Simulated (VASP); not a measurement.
# Zr2O (Fd-3m) in VASP: single point with PBE

Aim: the single point of Zr2O with PBE.

Program: VASP 6.6.1. These are calculated values, not measurements. Logs are shortened: lines on timing, memory, paths and dates and some standing lists are left out, and cuts for length are marked.

### 1 The cell of the first run

It takes space group Fd-3m (No. 227, cubic). The conventional cell has a = 7.623 Å, b = 7.623 Å, c = 7.623 Å, α = 90.00°, β = 90.00°, γ = 90.00°. Zr (site symmetry -3m) has 6 Zr at 2.70 Å and 6 O at 3.16 Å within 3.6 Å. Within 4.2 Å of O (site symmetry -43m) lie 12 Zr at 3.16 Å and 4 O at 3.30 Å.

### 2 Single point, PBE

INCAR reads:

```
SYSTEM = Zr2O
ALGO     = Normal         ! electronic algorithm
EDIFF    = 1E-6           ! SCF threshold, eV
ENCUT    = 520            ! plane-wave cutoff, eV
GGA      = PE             ! functional
ISIF     = 2              ! what is computed and relaxed
ISMEAR   = 0              ! smearing method
LASPH    = .True.         ! aspherical terms in the spheres
LCHARG   = .True.         ! write CHGCAR
LELF     = .True.         ! ELF
LREAL    = .False.        ! projectors in reciprocal space
LVHAR    = .True.       
LWAVE    = .False.        ! write WAVECAR
NBANDS   = 39             ! bands
NELM     = 80             ! most SCF steps
PREC     = Accurate       ! precision mode
SIGMA    = 0.1            ! smearing width, eV
```

KPOINTS reads:

```
k-points
0
Gamma
  4 4 4
  0 0 0
```

POSCAR reads:

```
Zr2O
1.0
    0.0000000000      3.8114626700      3.8114626700
    3.8114626700      0.0000000000      3.8114626700
    3.8114626700      3.8114626700      0.0000000000
Zr O
4 2
Direct
    0.6250000000      0.1250000000      0.6250000000
    0.6250000000      0.6250000000      0.1250000000
    0.1250000000      0.6250000000      0.6250000000
    0.6250000000      0.6250000000      0.6250000000
    0.2500000000      0.2500000000      0.2500000000
    0.0000000000      0.0000000000      0.0000000000
```

Potentials or basis: VASP PAW PBE potentials, release 64 (Zr_sv, O).

Command:

```bash
> cat potpaw_PBE.64/Zr_sv/POTCAR potpaw_PBE.64/O/POTCAR > POTCAR
> mpirun -np 1 vasp_std > vasp.out
```

OUTCAR:

```text
SYSTEM = Zr2O
   EDIFF = 1E-6
   ENCUT = 520
   GGA = PE
   ISIF = 2
   ISMEAR = 0
   LASPH = .True.
   LREAL = .False.
   NELM = 80
   PREC = Accurate

 ion  position               nearest neighbor table
   1  0.625  0.125  0.625-   4 2.70   2 2.70   2 2.70   3 2.70   4 2.70   3 2.70
   2  0.625  0.625  0.125-   4 2.70   1 2.70   3 2.70   4 2.70   1 2.70   3 2.70
   3  0.125  0.625  0.625-   4 2.70   2 2.70   1 2.70   1 2.70   2 2.70   4 2.70
   4  0.625  0.625  0.625-   1 2.70   2 2.70   3 2.70   2 2.70   1 2.70   3 2.70
   5  0.250  0.250  0.250-
   6  0.000  0.000  0.000-

  LATTYP: Found a face centered cubic cell.
 ALAT       =     7.6229253400

  Lattice vectors:

 A1 = (   0.0000000000,   3.8114626700,   3.8114626700)
 A2 = (   3.8114626700,   0.0000000000,   3.8114626700)
 A3 = (   3.8114626700,   3.8114626700,   0.0000000000)

Analysis of symmetry for initial positions (statically):
=====================================================================
 Subroutine PRICEL returns:
 Original cell was already a primitive cell.

 Routine SETGRP: Setting up the symmetry group for a
 face centered cubic supercell.

 Subroutine GETGRP returns: Found 48 space group operations
 (whereof 24 operations were pure point group operations)
 out of a pool of 48 trial point group operations.

The static configuration has the point symmetry T_d .
 The point group associated with its full space group is O_h .

Analysis of symmetry for dynamics (positions and initial velocities):
=====================================================================
 Subroutine PRICEL returns:
 Original cell was already a primitive cell.

 Routine SETGRP: Setting up the symmetry group for a
 face centered cubic supercell.

 Subroutine GETGRP returns: Found 48 space group operations
 (whereof 24 operations were pure point group operations)
 out of a pool of 48 trial point group operations.

The dynamic configuration has the point symmetry T_d .
 The point group associated with its full space group is O_h .

 Subroutine INISYM returns: Found 48 space group operations
 (whereof 24 operations are pure point group operations),
 and found     1 'primitive' translations

----------------------------------------------------------------------------------------

                                     Primitive cell

  volume of cell :     110.7401

  direct lattice vectors                    reciprocal lattice vectors
     0.000000000  3.811462670  3.811462670    -0.131183234  0.131183234  0.131183234
     3.811462670  0.000000000  3.811462670     0.131183234 -0.131183234  0.131183234
     3.811462670  3.811462670  0.000000000     0.131183234  0.131183234 -0.131183234

  length of vectors
     5.390222200  5.390222200  5.390222200     0.227216027  0.227216027  0.227216027

  position of ions in fractional coordinates (direct lattice)
     0.625000000  0.125000000  0.625000000
     0.625000000  0.625000000  0.125000000
     0.125000000  0.625000000  0.625000000
     0.625000000  0.625000000  0.625000000
     0.250000000  0.250000000  0.250000000
     0.000000000  0.000000000  0.000000000

  ion indices of the primitive-cell ions
   primitive index   ion index
                 1           1
                 2           2
                 3           3
                 4           4
                 5           5
                 6           6

----------------------------------------------------------------------------------------

 KPOINTS: k-points

Automatic generation of k-mesh.
 Grid dimensions read from file:
 generate k-points for:    4    4    4

 Generating k-lattice:

  Cartesian coordinates                     Fractional coordinates (reciprocal lattice)
    -0.032795809  0.032795809  0.032795809     0.250000000  0.000000000  0.000000000
     0.032795809 -0.032795809  0.032795809     0.000000000  0.250000000  0.000000000
     0.032795809  0.032795809 -0.032795809     0.000000000  0.000000000  0.250000000

  Length of vectors
     0.056804007  0.056804007  0.056804007

  Shift w.r.t. Gamma in fractional coordinates (k-lattice)
     0.000000000  0.000000000  0.000000000

 Subroutine IBZKPT returns following result:
 ===========================================

 Found      8 irreducible k-points:

 Following reciprocal coordinates:
            Coordinates               Weight
  0.000000  0.000000  0.000000      1.000000
  0.250000  0.000000  0.000000      8.000000
  0.500000  0.000000  0.000000      4.000000
  0.250000  0.250000  0.000000      6.000000
  0.500000  0.250000  0.000000     24.000000
 -0.250000  0.250000  0.000000     12.000000
  0.500000  0.500000  0.000000      3.000000
 -0.250000  0.500000  0.250000      6.000000
   k-points           NKPTS =      8   k-points in BZ     NKDIM =      8   number of bands    NBANDS=     39
   number of dos      NEDOS =    301   number of ions     NIONS =      6
   total plane-waves  NPLWV =  64000
   dimension x,y,z NGX =    40 NGY =   40 NGZ =   40
   dimension x,y,z NGXF=    80 NGYF=   80 NGZF=   80
   ions per type =               4   2
   NGX,Y,Z   is equivalent  to a cutoff of  12.34, 12.34, 12.34 a.u.
   NGXF,Y,Z  is equivalent  to a cutoff of  24.67, 24.67, 24.67 a.u.
 SYSTEM =  Zr2O
   PREC   = accura    normal or accurate (medium, high low for compatibility)
   ISTART =      0    job   : 0-new  1-cont  2-samecut
   ICHARG =      2    charge: 1-file 2-atom 10-const
   ISPIN  =      1    spin polarized calculation?
   LNONCOLLINEAR =      F non collinear calculations
   LSORBIT =      F    spin-orbit coupling
   LASPH  =      T    aspherical Exc in radial PAW
   ENCUT  =  520.0 eV  38.22 Ry    6.18 a.u.  10.02 10.02 10.02*2*pi/ulx,y,z
   NELM   =     80;   NELMIN=  2; NELMDL= -5     # of ELM steps
   EDIFF  = 0.1E-05   stopping-criterion for ELM
   LREAL  =      F    real-space projection
   EDIFFG = 0.1E-04   stopping-criterion for IOM
   NSW    =      0    number of steps for IOM
   IBRION =     -1    ionic relax: 0-MD 1-quasi-New 2-CG
   NFREE  =      0    steps in history (QN), initial steepest desc. (CG)
   ISIF   =      2    stress and relaxation
   ISYM   =      2    0-nonsym 1-usesym 2-fastsym
   POTIM  = 0.5000    time-step for ionic-motion
   TEBEG  =    0.0;   TEEND  =   0.0 temperature during run
   PSTRESS=    0.0 pullay stress
   NELECT =      60.0000    total number of electrons
   NUPDOWN=      -1.0000    fix difference up-down
   EMIN   =  10.00;   EMAX   =-10.00  energy-range for DOS
   EFERMI =   0.00;   METHOD = LEGACY
   ISMEAR =     0;   SIGMA  =   0.10  broadening in eV -4-tet -1-fermi 0-gaus
   EFERMI_NEDOS =   21; number of points for ismear=-14 and -15
   IALGO  =     38    algorithm
   IMIX   =      4    mixing-type and parameters
     AMIX     =   0.40;   BMIX     =  1.00
     AMIX_MAG =   1.60;   BMIX_MAG =  1.00
  volume/ion in A,a.u.               =      18.46       124.55
  Fermi-wavevector in a.u.,A,eV,Ry     =   1.334618  2.522062 24.234761  1.781205
  Thomas-Fermi vector in A             =   2.463385
   LORBIT       =      0    0 simple, 1 ext, 2 COOP (PROOUT), +10 PAW based schemes
   GGA     = PE    functional components
   LHFCALC =     F    Hartree Fock is set to
   AEXX    =    0.0000 exact exchange contribution
   IVDW    =     0    specifies the selected vdW correction
   LEPSILON=     F    determine dielectric tensor
   LRPA    =     F    only Hartree local field effects (RPA)
 non-spin polarized calculation
 Gauss-broadening in eV      SIGMA  =   0.10
  energy-cutoff  :      520.00
  volume of cell :      110.74
 maximum number of plane-waves:      2998
   NGX = 21   NGY = 21   NGZ = 21

 number of electron      60.0000011 magnetization

 Free energy of the ion-electron system (eV)
  ---------------------------------------------------
  ext. energy  EPLUGINS =         0.00000000
  ---------------------------------------------------
  free energy    TOTEN  =       -39.29498674 eV

  energy without entropy =      -39.25242437  energy(sigma->0) =      -39.27370555

 E-fermi :   7.5618     XC(G=0): -10.7646

 val. band max:        7.5586347789   @ k =   0.5000   0.2500   0.0000
 cond. band min:       7.5880645510   @ k =   0.5000   0.5000   0.0000
 fundamental gap:      0.0294297721
 Fermi energy:         7.5617910521

 k-point     1 :       0.0000    0.0000    0.0000
  band No.  band energies     occupation
      1     -41.3564      2.00000
      2     -40.7263      2.00000
      3     -40.7263      2.00000
      4     -40.7263      2.00000
      5     -21.2857      2.00000
      6     -19.9530      2.00000
[... 31 lines left out ...]
     38      12.1160      0.00000
     39      12.1167      0.00000

 k-point     2 :       0.2500    0.0000    0.0000
  band No.  band energies     occupation
      1     -41.2942      2.00000
      2     -40.7970      2.00000
      3     -40.7268      2.00000
      4     -40.7268      2.00000
      5     -21.0277      2.00000
      6     -19.8553      2.00000
[... 31 lines left out ...]
     38      11.5342      0.00000
     39      11.5343      0.00000

 k-point     3 :       0.5000    0.0000    0.0000
  band No.  band energies     occupation
      1     -41.2063      2.00000
      2     -40.8934      2.00000
      3     -40.7272      2.00000
      4     -40.7272      2.00000
      5     -20.7448      2.00000
      6     -19.7559      2.00000
[... 31 lines left out ...]
     38       9.7521      0.00000
     39       9.7535      0.00000

 k-point     4 :       0.2500    0.2500    0.0000
  band No.  band energies     occupation
      1     -41.2693      2.00000
      2     -40.8242      2.00000
      3     -40.7272      2.00000
      4     -40.7272      2.00000
      5     -20.9116      2.00000
      6     -19.9667      2.00000
[... 31 lines left out ...]
     38      10.7017      0.00000
     39      11.1862      0.00000

 k-point     5 :       0.5000    0.2500    0.0000
  band No.  band energies     occupation
      1     -41.1618      2.00000
      2     -40.9399      2.00000
      3     -40.7279      2.00000
      4     -40.7277      2.00000
      5     -20.5206      2.00000
      6     -19.8719      2.00000
[... 31 lines left out ...]
     38       9.7351      0.00000
     39       9.9703      0.00000

 k-point     6 :      -0.2500    0.2500    0.0000
  band No.  band energies     occupation
      1     -41.2065      2.00000
      2     -40.8925      2.00000
      3     -40.7278      2.00000
      4     -40.7272      2.00000
      5     -20.6820      2.00000
      6     -19.8128      2.00000
[... 31 lines left out ...]
     38      10.2844      0.00000
     39      10.9921      0.00000

 k-point     7 :       0.5000    0.5000    0.0000
  band No.  band energies     occupation
      1     -41.0520      2.00000
      2     -41.0520      2.00000
      3     -40.7281      2.00000
      4     -40.7281      2.00000
      5     -20.1763      2.00000
      6     -20.1763      2.00000
[... 31 lines left out ...]
     38       9.2732      0.00000
     39       9.9500      0.00000

 k-point     8 :      -0.2500    0.5000    0.2500
  band No.  band energies     occupation
      1     -41.0521      2.00000
      2     -41.0521      2.00000
      3     -40.7281      2.00000
      4     -40.7281      2.00000
      5     -20.1035      2.00000
      6     -20.1035      2.00000
[... 31 lines left out ...]
     38       9.6204      0.00000
     39      10.1341      0.00000

------------------------ aborting loop because EDIFF is reached ----------------------------------------

  FORCE on cell =-STRESS in cart. coord.  units (eV):
  Direction    XX          YY          ZZ          XY          YZ          ZX
  --------------------------------------------------------------------------------------
  -------------------------------------------------------------------------------------
  Total        2.6159150      2.6159150      2.6159150      0.0000000      0.0000000      0.0000000
  in kB       37.8468030     37.8468030     37.8468030      0.0000000      0.0000000      0.0000000
  external PRESSURE =      37.8468030 kB  Pullay stress =       0.0000000 kB

 VOLUME and BASIS-vectors are now :
 -----------------------------------------------------------------------------
  energy-cutoff  :      520.00
  volume of cell :      110.74
      direct lattice vectors                 reciprocal lattice vectors
     0.000000000  3.811462670  3.811462670    -0.131183234  0.131183234  0.131183234
     3.811462670  0.000000000  3.811462670     0.131183234 -0.131183234  0.131183234
     3.811462670  3.811462670  0.000000000     0.131183234  0.131183234 -0.131183234

 POSITION                                       TOTAL-FORCE (eV/Angst)
 -----------------------------------------------------------------------------------
      2.85860      4.76433      2.85860        -0.000000      0.000000     -0.000000
      2.85860      2.85860      4.76433        -0.000000      0.000000     -0.000000
      4.76433      2.85860      2.85860        -0.000000      0.000000     -0.000000
      4.76433      4.76433      4.76433        -0.000000      0.000000     -0.000000
      1.90573      1.90573      1.90573        -0.000000     -0.000000      0.000000
      0.00000      0.00000      0.00000         0.000000      0.000000      0.000000
 -----------------------------------------------------------------------------------
    total drift:                                0.000000      0.000000      0.000000

  FREE ENERGIE OF THE ION-ELECTRON SYSTEM (eV)
  ---------------------------------------------------
  free  energy   TOTEN  =       -39.2949867400 eV

  energy  without entropy=      -39.2524243664  energy(sigma->0) =      -39.27370555
```

Wall time 62 s (1 thread of Intel Xeon Platinum 8375C at 2.90GHz (Ice Lake), shared host); peak memory 0.23 GiB.

What came out:

```yaml
Free_energy: -39.2950 eV
Pressure: 3.8 GPa
Band_gap_on_the_k_mesh: zero (band 30 reaches 8.20 eV, above the bottom of band 31 at 6.42 eV)
```
